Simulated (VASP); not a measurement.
# Ru (Im-3m) in VASP: further runs

The runs below take Ru through single point, relaxation of cell and atoms, with r2SCAN.

Everything below comes from runs of VASP 6.6.1. Logs are shortened: lines on timing, memory, paths and dates and some standing lists are left out, and cuts for length are marked.

**1. The cell of the first run**

Symmetry: Im-3m, No. 229, cubic system. The conventional cell has a = 3.032 Å, b = 3.032 Å, c = 3.032 Å, α = 90.00°, β = 90.00°, γ = 90.00°. Within 3.5 Å of Ru (site symmetry m-3m) lie 14 Ru at 2.63 to 3.03 Å.

**2. Single point, r2SCAN**

Input file POSCAR:

```
Ru
1.0
   -1.5158142114      1.5158142114      1.5158142114
    1.5158142114     -1.5158142114      1.5158142114
    1.5158142114      1.5158142114     -1.5158142114
Ru
1
Direct
    0.0000000000      0.0000000000      0.0000000000
```

Input file INCAR.step1:

```
SYSTEM = Ru
PREC = Accurate ; ENCUT = 520
ISMEAR = 0 ; SIGMA = 0.1
LREAL = .False. ; LASPH = .True.
NELM = 80 ; NBANDS = 13
GGA = PE ; ALGO = Normal
EDIFF = 1E-4 ; LWAVE = .True.
LCHARG = .False.
```

Input file INCAR.step2:

```
SYSTEM = Ru
PREC = Accurate ; ENCUT = 520
EDIFF = 1E-6 ; ISMEAR = 0
SIGMA = 0.1 ; LREAL = .False.
LASPH = .True. ; NELM = 80
ALGO = Normal ; ISIF = 2
LWAVE = .False. ; LCHARG = .True.
METAGGA = R2SCAN ; LMIXTAU = .True.
LELF = .True. ; LVHAR = .True.
NBANDS = 13 ; ISTART = 1
```

Input file KPOINTS:

```
regular mesh
0
Gamma
  20 20 20
  0 0 0
```

Potentials or basis: VASP PAW PBE potentials, release 64 (Ru_pv).

On the command line:

```
$ cat potpaw_PBE.64/Ru_pv/POTCAR > POTCAR
$ cp INCAR.step1 INCAR
$ mpirun -np 1 vasp_std > vasp.out
$ cp INCAR.step2 INCAR
$ mpirun -np 1 vasp_std > vasp.out
```

OUTCAR:

```text
SYSTEM = Ru
   PREC = Accurate
   ENCUT = 520
   EDIFF = 1E-6
   ISMEAR = 0
   LREAL = .False.
   LASPH = .True.
   NELM = 80
   ISIF = 2
   METAGGA = R2SCAN
   ISTART = 1

 ion  position               nearest neighbor table
   1  0.000  0.000  0.000-

  LATTYP: Found a body centered cubic cell.
 ALAT       =     3.0316284228

  Lattice vectors:

 A1 = (  -1.5158142114,   1.5158142114,   1.5158142114)
 A2 = (   1.5158142114,  -1.5158142114,   1.5158142114)
 A3 = (   1.5158142114,   1.5158142114,  -1.5158142114)

Analysis of symmetry for initial positions (statically):
=====================================================================
 Subroutine PRICEL returns:
 Original cell was already a primitive cell.

 Routine SETGRP: Setting up the symmetry group for a
 body centered cubic supercell.

 Subroutine GETGRP returns: Found 48 space group operations
 (whereof 48 operations were pure point group operations)
 out of a pool of 48 trial point group operations.

The static configuration has the point symmetry O_h .

Analysis of symmetry for dynamics (positions and initial velocities):
=====================================================================
 Subroutine PRICEL returns:
 Original cell was already a primitive cell.

 Routine SETGRP: Setting up the symmetry group for a
 body centered cubic supercell.

 Subroutine GETGRP returns: Found 48 space group operations
 (whereof 48 operations were pure point group operations)
 out of a pool of 48 trial point group operations.

The dynamic configuration has the point symmetry O_h .

 Subroutine INISYM returns: Found 48 space group operations
 (whereof 48 operations are pure point group operations),
 and found     1 'primitive' translations

----------------------------------------------------------------------------------------

                                     Primitive cell

  volume of cell :      13.9315

  direct lattice vectors                    reciprocal lattice vectors
    -1.515814211  1.515814211  1.515814211     0.000000000  0.329855728  0.329855728
     1.515814211 -1.515814211  1.515814211     0.329855728  0.000000000  0.329855728
     1.515814211  1.515814211 -1.515814211     0.329855728  0.329855728  0.000000000

  length of vectors
     2.625467229  2.625467229  2.625467229     0.466486444  0.466486444  0.466486444

  position of ions in fractional coordinates (direct lattice)
     0.000000000  0.000000000  0.000000000

  ion indices of the primitive-cell ions
   primitive index   ion index
[... 75 lines left out ...]
   EDIFFG = 0.1E-04   stopping-criterion for IOM
   NSW    =      0    number of steps for IOM
   IBRION =     -1    ionic relax: 0-MD 1-quasi-New 2-CG
   NFREE  =      0    steps in history (QN), initial steepest desc. (CG)
   ISIF   =      2    stress and relaxation
   ISYM   =      2    0-nonsym 1-usesym 2-fastsym
   POTIM  = 0.5000    time-step for ionic-motion
   TEBEG  =    0.0;   TEEND  =   0.0 temperature during run
   PSTRESS=    0.0 pullay stress
   NELECT =      14.0000    total number of electrons
   NUPDOWN=      -1.0000    fix difference up-down
   EMIN   =  10.00;   EMAX   =-10.00  energy-range for DOS
   EFERMI =   0.00;   METHOD = LEGACY
   ISMEAR =     0;   SIGMA  =   0.10  broadening in eV -4-tet -1-fermi 0-gaus
   EFERMI_NEDOS =   21; number of points for ismear=-14 and -15
   IALGO  =     38    algorithm
   IMIX   =      4    mixing-type and parameters
     AMIX     =   0.40;   BMIX     =  1.00
     AMIX_MAG =   1.60;   BMIX_MAG =  1.00
  volume/ion in A,a.u.               =      13.93        94.01
  Fermi-wavevector in a.u.,A,eV,Ry     =   1.639777  3.098730 36.584292  2.688870
  Thomas-Fermi vector in A             =   2.730526
   LORBIT       =      0    0 simple, 1 ext, 2 COOP (PROOUT), +10 PAW based schemes
   METAGGA = R2SCAN    functional components
   LHFCALC =     F    Hartree Fock is set to
   AEXX    =    0.0000 exact exchange contribution
   IVDW    =     0    specifies the selected vdW correction
   LEPSILON=     F    determine dielectric tensor
   LRPA    =     F    only Hartree local field effects (RPA)
 non-spin polarized calculation
 Gauss-broadening in eV      SIGMA  =   0.10
  energy-cutoff  :      520.00
  volume of cell :       13.93
 maximum number of plane-waves:       386
   NGX =  9   NGY =  9   NGZ =  9

 number of electron      13.9999998 magnetization

 Free energy of the ion-electron system (eV)
  ---------------------------------------------------
  ext. energy  EPLUGINS =         0.00000000
  ---------------------------------------------------
  free energy    TOTEN  =       -24.77756913 eV

  energy without entropy =      -24.76822101  energy(sigma->0) =      -24.77289507

 E-fermi :  12.4366     XC(G=0): -15.2079

 val. band max:       12.4290856593   @ k =   0.4000   0.0500   0.0000
 cond. band min:      12.4424674334   @ k =   0.2000   0.2000   0.1000
 fundamental gap:      0.0133817741
 Fermi energy:        12.4365944262

 k-point     1 :       0.0000    0.0000    0.0000
  band No.  band energies     occupation
      1     -31.5001      2.00000
      2     -31.5001      2.00000
      3     -31.5001      2.00000
      4       4.0660      2.00000
      5       9.4613      2.00000
      6       9.4613      2.00000
      7       9.4613      2.00000
      8      12.3691      1.65995
      9      12.3691      1.65995
     10      20.8726      0.00000
     11      30.3991      0.00000
     12      30.3991      0.00000
     13      30.3991      0.00000
[... 354 lines left out ...]
  band No.  band energies     occupation
      1     -32.2237      2.00000
      2     -31.7411      2.00000
      3     -31.5404      2.00000
      4       6.6091      2.00000
      5       8.2478      2.00000
      6       9.5894      2.00000
      7      11.8015      2.00000
      8      12.7515      0.00001
      9      13.2974      0.00000
     10      20.8725      0.00000
     11      28.0646      0.00000
     12      29.0084      0.00000
     13      34.1522      0.00000

 [... further k-points ...]
[... 5 lines left out ...]
  --------------------------------------------------------------------------------------
  -------------------------------------------------------------------------------------
  Total        0.1200914      0.1200914      0.1200914      0.0000000     -0.0000000      0.0000000
  in kB       13.8109829     13.8109829     13.8109829      0.0000000     -0.0000000      0.0000000
  external PRESSURE =      13.8109829 kB  Pullay stress =       0.0000000 kB

 VOLUME and BASIS-vectors are now :
 -----------------------------------------------------------------------------
  energy-cutoff  :      520.00
  volume of cell :       13.93
      direct lattice vectors                 reciprocal lattice vectors
    -1.515814211  1.515814211  1.515814211     0.000000000  0.329855728  0.329855728
     1.515814211 -1.515814211  1.515814211     0.329855728  0.000000000  0.329855728
     1.515814211  1.515814211 -1.515814211     0.329855728  0.329855728  0.000000000

 POSITION                                       TOTAL-FORCE (eV/Angst)
 -----------------------------------------------------------------------------------
      0.00000      0.00000      0.00000         0.000000      0.000000      0.000000
 -----------------------------------------------------------------------------------
    total drift:                                0.000000     -0.000000      0.000000

  FREE ENERGIE OF THE ION-ELECTRON SYSTEM (eV)
  ---------------------------------------------------
  free  energy   TOTEN  =       -24.7775691314 eV

  energy  without entropy=      -24.7682210146  energy(sigma->0) =      -24.77289507
```

It took 1.7 min on 1 thread of Intel Xeon Platinum 8488C (Sapphire Rapids), shared host; peak memory 0.16 GiB.

Results:

```
Free energy            : -24.7776 eV
Pressure               : 1.4 GPa
Band gap on the k mesh : zero (band 7 reaches 14.28 eV, above the bottom of band 8 at 10.63 eV)
```

Caveat: the PAW data sets were made with another functional, which shifts forces and pressure a little.

**3. Relaxation of cell and atoms, r2SCAN**

This run uses another cell than the first one, of 14.23 Å³/atom, 1.022 times its volume.

Input file POSCAR:

```
Ru
1.0
   -1.5266938855      1.5266938855      1.5266938855
    1.5266938855     -1.5266938855      1.5266938855
    1.5266938855      1.5266938855     -1.5266938855
Ru
1
Direct
    0.0000000000      0.0000000000      0.0000000000
```

Input file INCAR.step1:

```
PREC = Accurate
ENCUT = 600
ISMEAR = 0
SIGMA = 0.1
LREAL = F
LASPH = T
NELM = 80
GGA = PE
ALGO = Normal
EDIFF = 1E-4
LWAVE = T
LCHARG = F
```

Input file INCAR.step2:

```
PREC = Accurate
ENCUT = 600
EDIFF = 1E-6
ISMEAR = 0
SIGMA = 0.1
LREAL = F
LASPH = T
NELM = 80
ALGO = Normal
ISIF = 3
LWAVE = F
LCHARG = F
METAGGA = R2SCAN
LMIXTAU = T
IBRION = 2
NSW = 80
EDIFFG = -0.01
ISTART = 1
```

Input file KPOINTS:

```
Automatic mesh
0
Gamma
  20 20 20
```

Potentials or basis: VASP PAW PBE potentials, release 64 (Ru_pv).

On the command line:

```
$ cat potpaw_PBE.64/Ru_pv/POTCAR > POTCAR
$ cp INCAR.step1 INCAR
$ mpirun -np 1 vasp_std > vasp.out
$ cp INCAR.step2 INCAR
$ mpirun -np 1 vasp_std > vasp.out
```

OUTCAR:

```text
PREC = Accurate
   ENCUT = 600
   EDIFF = 1E-6
   ISMEAR = 0
   LREAL = F
   LASPH = T
   NELM = 80
   ISIF = 3
   METAGGA = R2SCAN
   IBRION = 2
   NSW = 80
   EDIFFG = -0.01
   ISTART = 1

 ion  position               nearest neighbor table
   1  0.000  0.000  0.000-

  LATTYP: Found a body centered cubic cell.
 ALAT       =     3.0533877710

  Lattice vectors:

 A1 = (  -1.5266938855,   1.5266938855,   1.5266938855)
 A2 = (   1.5266938855,  -1.5266938855,   1.5266938855)
 A3 = (   1.5266938855,   1.5266938855,  -1.5266938855)

Analysis of symmetry for initial positions (statically):
=====================================================================
 Subroutine PRICEL returns:
 Original cell was already a primitive cell.

 Routine SETGRP: Setting up the symmetry group for a
 body centered cubic supercell.

 Subroutine GETGRP returns: Found 48 space group operations
 (whereof 48 operations were pure point group operations)
 out of a pool of 48 trial point group operations.
[... 170 lines left out ...]
  -------------------------------------------------------------------------------------
  Total       -0.4422595     -0.4422595     -0.4422595      0.0000000      0.0000000     -0.0000000
  in kB      -49.7819425    -49.7819425    -49.7819425      0.0000000      0.0000000     -0.0000000
  external PRESSURE =     -49.7819425 kB  Pullay stress =       0.0000000 kB
[... 57 lines left out ...]
--------------------------------------- Ionic step        3  -------------------------------------------

 number of electron      13.9999998 magnetization

 Free energy of the ion-electron system (eV)
  ---------------------------------------------------
  ext. energy  EPLUGINS =         0.00000000
  ---------------------------------------------------
  free energy    TOTEN  =       -24.77644031 eV

  energy without entropy =      -24.76703217  energy(sigma->0) =      -24.77173624

 E-fermi :  12.3512     XC(G=0): -15.1754

 val. band max:       12.3427413348   @ k =   0.4000   0.0500   0.0000
 cond. band min:      12.3568558164   @ k =   0.4000   0.1500   0.0500
 fundamental gap:      0.0141144816
 Fermi energy:        12.3511851891

 k-point     1 :       0.0000    0.0000    0.0000
  band No.  band energies     occupation
      1     -31.5838      2.00000
      2     -31.5838      2.00000
      3     -31.5838      2.00000
      4       4.0096      2.00000
      5       9.3956      2.00000
      6       9.3956      2.00000
      7       9.3956      2.00000
      8      12.2853      1.64824
      9      12.2853      1.64824
     10      20.7880      0.00000
     11      30.3091      0.00000
[... 309 lines left out ...]
 k-point    24 :       0.2500    0.1000    0.0000
  band No.  band energies     occupation
      1     -32.2962      2.00000
      2     -31.8212      2.00000
      3     -31.6234      2.00000
      4       6.5523      2.00000
      5       8.1908      2.00000
      6       9.5190      2.00000
      7      11.7214      2.00000
      8      12.6636      0.00001
      9      13.2051      0.00000
     10      20.7879      0.00000
     11      27.9260      0.00000

 [... further k-points ...]
[... 5 lines left out ...]
  --------------------------------------------------------------------------------------
  -------------------------------------------------------------------------------------
  Total       -0.0043443     -0.0043443     -0.0043443      0.0000000      0.0000000     -0.0000000
  in kB       -0.4972480     -0.4972480     -0.4972480      0.0000000      0.0000000     -0.0000000
  external PRESSURE =      -0.4972480 kB  Pullay stress =       0.0000000 kB
[... 16 lines left out ...]
  FREE ENERGIE OF THE ION-ELECTRON SYSTEM (eV)
  ---------------------------------------------------
  free  energy   TOTEN  =       -24.7764403137 eV

  energy  without entropy=      -24.7670321706  energy(sigma->0) =      -24.77173624

 reached required accuracy - stopping structural energy minimisation
```

OSZICAR.step1:

```text
N       E                     dE             d eps       ncg     rms          rms(c)
DAV:   1     0.112306115167E+03    0.11231E+03   -0.94915E+03  5646   0.150E+03
DAV:   2    -0.775153551081E+01   -0.12006E+03   -0.11627E+03  5767   0.374E+02
DAV:   3    -0.921519143607E+01   -0.14637E+01   -0.14231E+01  6582   0.445E+01
DAV:   4    -0.922153621022E+01   -0.63448E-02   -0.63391E-02  6390   0.307E+00
DAV:   5    -0.922160598864E+01   -0.69778E-04   -0.69759E-04  6790   0.258E-01    0.119E+01
DAV:   6    -0.864665109015E+01    0.57495E+00   -0.13349E+00  6250   0.150E+01    0.361E+00
DAV:   7    -0.861329433407E+01    0.33357E-01   -0.13021E-01  6649   0.378E+00    0.112E+00
DAV:   8    -0.861027525372E+01    0.30191E-02   -0.10012E-02  5947   0.127E+00    0.851E-02
DAV:   9    -0.861015587725E+01    0.11938E-03   -0.22521E-04  4684   0.218E-01    0.230E-02
DAV:  10    -0.861015935628E+01   -0.34790E-05   -0.72109E-06  3353   0.357E-02
   1 F= -.86101594E+01 E0= -.86047271E+01  d E =-.108645E-01
```

Run time: 7.5 min. Hardware: 1 thread of Intel Xeon 8259CL, shared host; peak memory 0.19 GiB.

What came out:

| Property | Result |
| --- | --- |
| Free energy | -24.7764 eV |
| Relaxed volume | 14.00 Å³/atom |
| Relaxed cell | a = 2.630 Å, b = 2.630 Å, c = 2.630 Å, α = 109.47°, β = 109.47°, γ = 109.47° |
| Space group after relaxing (to 0.05 Å) | Im-3m (No. 229) |
| Energy gained by relaxing | 3.8 meV/atom |
| Ionic steps | 3 |
| Pressure after relaxing | 0.0 GPa |
| Band gap on the k mesh | zero (band 7 reaches 14.18 eV, above the bottom of band 8 at 10.56 eV) |

The path:
```tsv
step	energy change (eV)	largest force (eV/Å)	pressure (GPa)	volume (Å³)
1	0.0000	0.0000	-4.98	14.23
2	0.0280	0.0000	16.43	13.34
3	-0.0038	0.0000	-0.05	14.00
```

Final structure:
```cif
data_structure
_symmetry_space_group_name_H-M 'P 1'
_symmetry_Int_Tables_number 1
_cell_length_a 2.6296
_cell_length_b 2.6296
_cell_length_c 2.6296
_cell_angle_alpha 109.471
_cell_angle_beta 109.471
_cell_angle_gamma 109.471
_cell_volume 14.00
loop_
_atom_site_label
_atom_site_type_symbol
_atom_site_fract_x
_atom_site_fract_y
_atom_site_fract_z
_atom_site_occupancy
Ru1 Ru 0.00000 0.00000 0.00000 1
```

Levels at points of the mesh, in eV from the Fermi level:
```csv
k point,band 4,band 5,band 6,band 7,band 8,band 9,band 10,band 11
"(0.00, 0.00, 0.00)",-8.34,-2.96,-2.96,-2.96,-0.07,-0.07,8.44,17.96
"(0.50, 0.00, 0.00)",-6.45,-4.78,-0.10,0.42,1.21,2.45,8.44,10.68
"(0.50, 0.50, 0.50)",-6.52,-6.52,1.83,1.83,1.83,9.78,9.78,9.78
```

Caveat: the PAW data sets were made with another functional, which shifts forces and pressure a little.

**4. Single point, r2SCAN**

Input file POSCAR:

```
Ru
1.0
   -1.5158142114      1.5158142114      1.5158142114
    1.5158142114     -1.5158142114      1.5158142114
    1.5158142114      1.5158142114     -1.5158142114
Ru
1
Direct
    0.0000000000      0.0000000000      0.0000000000
```

Input file INCAR.step1:

```
SYSTEM = Ru
PREC = Accurate ; ENCUT = 660
ISMEAR = 0 ; SIGMA = 0.1
LREAL = .False. ; LASPH = .True.
NELM = 120 ; NBANDS = 14
GGA = PE ; ALGO = Normal
EDIFF = 1E-5 ; LWAVE = .True.
LCHARG = .False. ; GGA_COMPAT = .False.
```

Input file INCAR.step2:

```
SYSTEM = Ru
PREC = Accurate ; ENCUT = 660
EDIFF = 1E-6 ; ISMEAR = 0
SIGMA = 0.1 ; LREAL = .False.
LASPH = .True. ; NELM = 120
ALGO = Normal ; ISIF = 2
LWAVE = .False. ; LCHARG = .True.
METAGGA = R2SCAN ; LMIXTAU = .True.
LELF = .True. ; LVHAR = .True.
NBANDS = 14 ; ISTART = 1
GGA_COMPAT = .False.
```

Input file KPOINTS:

```
regular mesh
0
Gamma
  20 20 20
  0 0 0
```

Potentials or basis: VASP PAW PBE potentials, release 64 (Ru_sv).

On the command line:

```
$ cat potpaw_PBE.64/Ru_sv/POTCAR > POTCAR
$ cp INCAR.step1 INCAR
$ mpirun -np 1 vasp_std > vasp.out
$ cp INCAR.step2 INCAR
$ mpirun -np 1 vasp_std > vasp.out
```

It took 1.7 min on 1 thread of Intel Xeon Platinum 8488C (Sapphire Rapids), shared host; peak memory 0.19 GiB.

It converged, with:

- Free energy: -24.8164 eV
- Pressure: 0.1 GPa
- Band gap on the k mesh: zero (band 8 reaches 16.54 eV, above the bottom of band 9 at 12.89 eV)

Levels at points of the mesh, in eV from the Fermi level:
```
           k point  band 4  band 5  band 6  band 7  band 8  band 9  band 10  band 11  band 12  band 13
(0.00, 0.00, 0.00)  -43.94   -8.36   -2.97   -2.97   -2.97   -0.07    -0.07    17.83    17.83    17.83
(0.50, 0.00, 0.00)  -43.94   -6.48   -4.81   -0.10    0.42    1.21     2.47    10.70    14.19    19.25
(0.50, 0.50, 0.50)  -44.69   -6.56   -6.56    1.84    1.84    1.84     9.80     9.80     9.80    20.55
```

Caveat: the PAW data sets were made with another functional, which shifts forces and pressure a little.

**5. Overview**

```tsv
task	potentials or basis	cell	cutoff (eV)	second run	gap on the mesh (eV)	pressure (GPa)
single point	VASP PAW PBE potentials, release 64 (Ru_pv)	a = 2.625 Å, angles 109.5°, 1 atom	520	-	none	1.4
relaxation of cell and atoms	VASP PAW PBE potentials, release 64 (Ru_pv)	relaxed from a = 2.644 Å, angles 109.5°, 1 atom	600	-	none	0.0
single point	VASP PAW PBE potentials, release 64 (Ru_sv)	a = 2.625 Å, angles 109.5°, 1 atom	660	valence_matched	none	0.1
```

Alike in all rows: level r2SCAN; no spin polarisation; k mesh 20 × 20 × 20; smearing gaussian 0.1 eV.

Caveats: the PAW data sets were made with another functional, which shifts forces and pressure a little.

Absolute energies hang on the potentials; compare differences alone.
